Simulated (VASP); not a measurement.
# Si2Ni (Fm-3m) in VASP: single point with PBE

Aim: the single point of Si2Ni with PBE.

Program: VASP 6.6.1. These are calculated values, not measurements. Logs are shortened: lines on timing, memory, paths and dates and some standing lists are left out, and cuts for length are marked.

## 1. The cell of the first run

The structure is cubic, space group Fm-3m (No. 225). The conventional cell has a = 5.386 Å, b = 5.386 Å, c = 5.386 Å, α = 90.00°, β = 90.00°, γ = 90.00°. Within 3.1 Å of Si (site symmetry -43m) lie 4 Ni at 2.33 Å and 6 Si at 2.69 Å. Within 3.1 Å of Ni (site symmetry m-3m) lie 8 Si at 2.33 Å.

## 2. Single point, PBE

The input, INCAR:

```
SYSTEM = Si2Ni
  ALGO = Normal
  EDIFF = 1E-6
  ENCUT = 600
  GGA = PE
  GGA_COMPAT = .FALSE.
  ISIF = 2
  ISMEAR = 0
  LASPH = .TRUE.
  LCHARG = .FALSE.
  LREAL = .FALSE.
  LWAVE = .FALSE.
  NBANDS = 16
  NELM = 120
  PREC = Accurate
  SIGMA = 0.1
```

The input, KPOINTS:

```
k-points
0
G
  6 6 6
  0 0 0
```

The input, POSCAR:

```
Si2Ni
1.0
    0.0000000000      2.6931550500      2.6931550500
    2.6931550500      0.0000000000      2.6931550500
    2.6931550500      2.6931550500      0.0000000000
Si Ni
2 1
Direct
    0.2500000000      0.2500000000      0.2500000000
    0.7500000000      0.7500000000      0.7500000000
    0.0000000000      0.0000000000      0.0000000000
```

Potentials or basis: VASP PAW PBE potentials, release 64 (Si, Ni).

On the command line:

```sh
> cat potpaw_PBE.64/Si/POTCAR potpaw_PBE.64/Ni/POTCAR > POTCAR
> mpirun -np 1 vasp_std > vasp.out
```

OUTCAR:

```text
SYSTEM = Si2Ni
   EDIFF = 1E-6
   ENCUT = 600
   GGA = PE
   ISIF = 2
   ISMEAR = 0
   LASPH = .TRUE.
   LREAL = .FALSE.
   NELM = 120
   PREC = Accurate

 ion  position               nearest neighbor table
   1  0.250  0.250  0.250-   3 2.33   3 2.33   3 2.33   3 2.33   2 2.69   2 2.69   2 2.69   2 2.69
                             2 2.69   2 2.69
   2  0.750  0.750  0.750-   3 2.33   3 2.33   3 2.33   3 2.33   1 2.69   1 2.69   1 2.69   1 2.69
                             1 2.69   1 2.69
   3  0.000  0.000  0.000-   1 2.33   2 2.33   2 2.33   2 2.33   2 2.33   1 2.33   1 2.33   1 2.33

  LATTYP: Found a face centered cubic cell.
 ALAT       =     5.3863101000

  Lattice vectors:

 A1 = (   0.0000000000,   2.6931550500,   2.6931550500)
 A2 = (   2.6931550500,   0.0000000000,   2.6931550500)
 A3 = (   2.6931550500,   2.6931550500,   0.0000000000)

Analysis of symmetry for initial positions (statically):
=====================================================================
 Subroutine PRICEL returns:
 Original cell was already a primitive cell.

 Routine SETGRP: Setting up the symmetry group for a
 face centered cubic supercell.

 Subroutine GETGRP returns: Found 48 space group operations
 (whereof 48 operations were pure point group operations)
 out of a pool of 48 trial point group operations.

The static configuration has the point symmetry O_h .

Analysis of symmetry for dynamics (positions and initial velocities):
=====================================================================
 Subroutine PRICEL returns:
 Original cell was already a primitive cell.

 Routine SETGRP: Setting up the symmetry group for a
 face centered cubic supercell.

 Subroutine GETGRP returns: Found 48 space group operations
 (whereof 48 operations were pure point group operations)
 out of a pool of 48 trial point group operations.

The dynamic configuration has the point symmetry O_h .

 Subroutine INISYM returns: Found 48 space group operations
 (whereof 48 operations are pure point group operations),
 and found     1 'primitive' translations

----------------------------------------------------------------------------------------

                                     Primitive cell

  volume of cell :      39.0674

  direct lattice vectors                    reciprocal lattice vectors
     0.000000000  2.693155050  2.693155050    -0.185655854  0.185655854  0.185655854
     2.693155050  0.000000000  2.693155050     0.185655854 -0.185655854  0.185655854
     2.693155050  2.693155050  0.000000000     0.185655854  0.185655854 -0.185655854

  length of vectors
     3.808696397  3.808696397  3.808696397     0.321565371  0.321565371  0.321565371

  position of ions in fractional coordinates (direct lattice)
     0.250000000  0.250000000  0.250000000
     0.750000000  0.750000000  0.750000000
     0.000000000  0.000000000  0.000000000

  ion indices of the primitive-cell ions
   primitive index   ion index
                 1           1
                 2           2
                 3           3

----------------------------------------------------------------------------------------

 KPOINTS: k-points

Automatic generation of k-mesh.
 Grid dimensions read from file:
 generate k-points for:    6    6    6

 Generating k-lattice:

  Cartesian coordinates                     Fractional coordinates (reciprocal lattice)
    -0.030942642  0.030942642  0.030942642     0.166666667  0.000000000  0.000000000
     0.030942642 -0.030942642  0.030942642     0.000000000  0.166666667  0.000000000
     0.030942642  0.030942642 -0.030942642     0.000000000  0.000000000  0.166666667

  Length of vectors
     0.053594229  0.053594229  0.053594229

  Shift w.r.t. Gamma in fractional coordinates (k-lattice)
     0.000000000  0.000000000  0.000000000

 Subroutine IBZKPT returns following result:
 ===========================================

 Found     16 irreducible k-points:

 Following reciprocal coordinates:
            Coordinates               Weight
  0.000000  0.000000  0.000000      1.000000
  0.166667  0.000000  0.000000      8.000000
  0.333333  0.000000  0.000000      8.000000
  0.500000  0.000000  0.000000      4.000000
  0.166667  0.166667  0.000000      6.000000
  0.333333  0.166667  0.000000     24.000000
[... 8 lines left out ...]
 -0.333333  0.333333  0.166667     24.000000
 -0.333333  0.500000  0.166667     12.000000
   k-points           NKPTS =     16   k-points in BZ     NKDIM =     16   number of bands    NBANDS=     16
   number of dos      NEDOS =    301   number of ions     NIONS =      3
   total plane-waves  NPLWV =  27000
   dimension x,y,z NGX =    30 NGY =   30 NGZ =   30
   dimension x,y,z NGXF=    60 NGYF=   60 NGZF=   60
   ions per type =               2   1
   NGX,Y,Z   is equivalent  to a cutoff of  13.09, 13.09, 13.09 a.u.
   NGXF,Y,Z  is equivalent  to a cutoff of  26.19, 26.19, 26.19 a.u.
 SYSTEM =  Si2Ni
   PREC   = accura    normal or accurate (medium, high low for compatibility)
   ISTART =      0    job   : 0-new  1-cont  2-samecut
   ICHARG =      2    charge: 1-file 2-atom 10-const
   ISPIN  =      1    spin polarized calculation?
   LNONCOLLINEAR =      F non collinear calculations
   LSORBIT =      F    spin-orbit coupling
   LASPH  =      T    aspherical Exc in radial PAW
   ENCUT  =  600.0 eV  44.10 Ry    6.64 a.u.   7.61  7.61  7.61*2*pi/ulx,y,z
   NELM   =    120;   NELMIN=  2; NELMDL= -5     # of ELM steps
   EDIFF  = 0.1E-05   stopping-criterion for ELM
   LREAL  =      F    real-space projection
[... 7 lines left out ...]
   TEBEG  =    0.0;   TEEND  =   0.0 temperature during run
   PSTRESS=    0.0 pullay stress
   NELECT =      18.0000    total number of electrons
   NUPDOWN=      -1.0000    fix difference up-down
   EMIN   =  10.00;   EMAX   =-10.00  energy-range for DOS
   EFERMI =   0.00;   METHOD = LEGACY
   ISMEAR =     0;   SIGMA  =   0.10  broadening in eV -4-tet -1-fermi 0-gaus
   EFERMI_NEDOS =   21; number of points for ismear=-14 and -15
   IALGO  =     38    algorithm
   IMIX   =      4    mixing-type and parameters
     AMIX     =   0.40;   BMIX     =  1.00
     AMIX_MAG =   1.60;   BMIX_MAG =  1.00
  volume/ion in A,a.u.               =      13.02        87.88
  Fermi-wavevector in a.u.,A,eV,Ry     =   1.264429  2.389424 21.752718  1.598780
  Thomas-Fermi vector in A             =   2.397734
   LORBIT       =      0    0 simple, 1 ext, 2 COOP (PROOUT), +10 PAW based schemes
   GGA     = PE    functional components
   LHFCALC =     F    Hartree Fock is set to
   AEXX    =    0.0000 exact exchange contribution
   IVDW    =     0    specifies the selected vdW correction
   LEPSILON=     F    determine dielectric tensor
   LRPA    =     F    only Hartree local field effects (RPA)
 non-spin polarized calculation
 Gauss-broadening in eV      SIGMA  =   0.10
  energy-cutoff  :      600.00
  volume of cell :       39.07
 maximum number of plane-waves:      1315
   NGX = 15   NGY = 15   NGZ = 15

 number of electron      17.9999991 magnetization

 Free energy of the ion-electron system (eV)
  ---------------------------------------------------
  ext. energy  EPLUGINS =         0.00000000
  ---------------------------------------------------
  free energy    TOTEN  =       -17.34737309 eV

  energy without entropy =      -17.34064435  energy(sigma->0) =      -17.34400872

 E-fermi :  10.6817     XC(G=0): -11.6370

 val. band max:       10.6679647456   @ k =   0.1667   0.1667   0.0000
 cond. band min:      10.9716870897   @ k =   0.3333   0.1667   0.0000
 fundamental gap:      0.3037223441
 Fermi energy:        10.6817049101

 k-point     1 :       0.0000    0.0000    0.0000
  band No.  band energies     occupation
      1      -3.3416      2.00000
      2       5.3551      2.00000
      3       5.3551      2.00000
      4       5.3551      2.00000
      5       7.0653      2.00000
      6       7.0653      2.00000
[... 8 lines left out ...]
     15      15.3656      0.00000
     16      15.3656      0.00000

 k-point     2 :       0.1667    0.0000    0.0000
  band No.  band energies     occupation
      1      -2.9279      2.00000
      2       4.5564      2.00000
      3       5.4794      2.00000
      4       5.4794      2.00000
      5       7.0031      2.00000
      6       7.0031      2.00000
[... 8 lines left out ...]
     15      15.0433      0.00000
     16      15.5976      0.00000

 k-point     3 :       0.3333    0.0000    0.0000
  band No.  band energies     occupation
      1      -1.7184      2.00000
      2       2.5642      2.00000
      3       5.7052      2.00000
      4       5.7052      2.00000
      5       7.0433      2.00000
      6       7.0433      2.00000
[... 8 lines left out ...]
     15      17.3985      0.00000
     16      18.1248      0.00000

 k-point     4 :       0.5000    0.0000    0.0000
  band No.  band energies     occupation
      1      -0.0777      2.00000
      2       0.5169      2.00000
      3       5.7791      2.00000
      4       5.7791      2.00000
      5       6.8704      2.00000
      6       7.2573      2.00000
[... 8 lines left out ...]
     15      19.8517      0.00000
     16      20.7048      0.00000
[... 172 lines left out ...]
 k-point    14 :       0.5000    0.3333    0.1667
  band No.  band energies     occupation
      1      -0.6789      2.00000
      2       2.6907      2.00000
      3       4.7310      2.00000
      4       5.3342      2.00000
      5       6.1946      2.00000
      6       6.9230      2.00000
[... 8 lines left out ...]
     15      19.2387      0.00000
     16      19.9489      0.00000

 k-point    15 :      -0.3333    0.3333    0.1667
  band No.  band energies     occupation
      1       0.9377      2.00000
      2       1.2317      2.00000
      3       4.4395      2.00000
      4       4.5650      2.00000
      5       6.4601      2.00000
      6       6.9439      2.00000
[... 8 lines left out ...]
     15      17.9886      0.00000
     16      21.7706      0.00000

 k-point    16 :      -0.3333    0.5000    0.1667
  band No.  band energies     occupation
      1       1.1260      2.00000
      2       2.2860      2.00000
      3       3.0000      2.00000
      4       4.4937      2.00000
      5       6.6293      2.00000
      6       6.9467      2.00000
[... 8 lines left out ...]
     15      20.2056      0.00000
     16      21.4571      0.00000

------------------------ aborting loop because EDIFF is reached ----------------------------------------

  FORCE on cell =-STRESS in cart. coord.  units (eV):
  Direction    XX          YY          ZZ          XY          YZ          ZX
  --------------------------------------------------------------------------------------
  -------------------------------------------------------------------------------------
  Total        1.3592870      1.3592870      1.3592870      0.0000000      0.0000000     -0.0000000
  in kB       55.7452257     55.7452257     55.7452257      0.0000000      0.0000000     -0.0000000
  external PRESSURE =      55.7452257 kB  Pullay stress =       0.0000000 kB

 VOLUME and BASIS-vectors are now :
 -----------------------------------------------------------------------------
  energy-cutoff  :      600.00
  volume of cell :       39.07
      direct lattice vectors                 reciprocal lattice vectors
     0.000000000  2.693155050  2.693155050    -0.185655854  0.185655854  0.185655854
     2.693155050  0.000000000  2.693155050     0.185655854 -0.185655854  0.185655854
     2.693155050  2.693155050  0.000000000     0.185655854  0.185655854 -0.185655854

 POSITION                                       TOTAL-FORCE (eV/Angst)
 -----------------------------------------------------------------------------------
      1.34658      1.34658      1.34658        -0.000000     -0.000000      0.000000
      4.03973      4.03973      4.03973         0.000000      0.000000     -0.000000
      0.00000      0.00000      0.00000        -0.000000     -0.000000     -0.000000
 -----------------------------------------------------------------------------------
    total drift:                                0.000000     -0.000000     -0.000000

  FREE ENERGIE OF THE ION-ELECTRON SYSTEM (eV)
  ---------------------------------------------------
  free  energy   TOTEN  =       -17.3473730885 eV

  energy  without entropy=      -17.3406443531  energy(sigma->0) =      -17.34400872
```

Wall time 15 s (1 thread of Intel Xeon 8481C, shared host); peak memory 0.17 GiB.

What came out:

```yaml
Free_energy: -17.3474 eV
Pressure: 5.6 GPa
Band_gap_on_the_k_mesh: zero (bands 9 and 10 overlap by 2.11 eV)
```

Levels at points of the mesh, in eV from the Fermi level:
```
           k point  band 5  band 6  band 7  band 8  band 9  band 10  band 11  band 12  band 13  band 14
(0.00, 0.00, 0.00)   -3.62   -3.62   -0.28    1.66    1.66     1.66     2.20     2.20     2.20     4.68
(0.50, 0.00, 0.00)   -3.81   -3.42   -3.42   -1.54   -1.54     1.74     1.75     1.75     2.62     9.17
(0.50, 0.50, 0.00)   -4.65   -3.70   -3.70   -3.54   -3.20    -0.45     1.33     7.66     8.33     8.33
```

Caveat: the cell stands under pressure.

The gap in the log of VASP goes by the Fermi energy; the results here count the filled bands.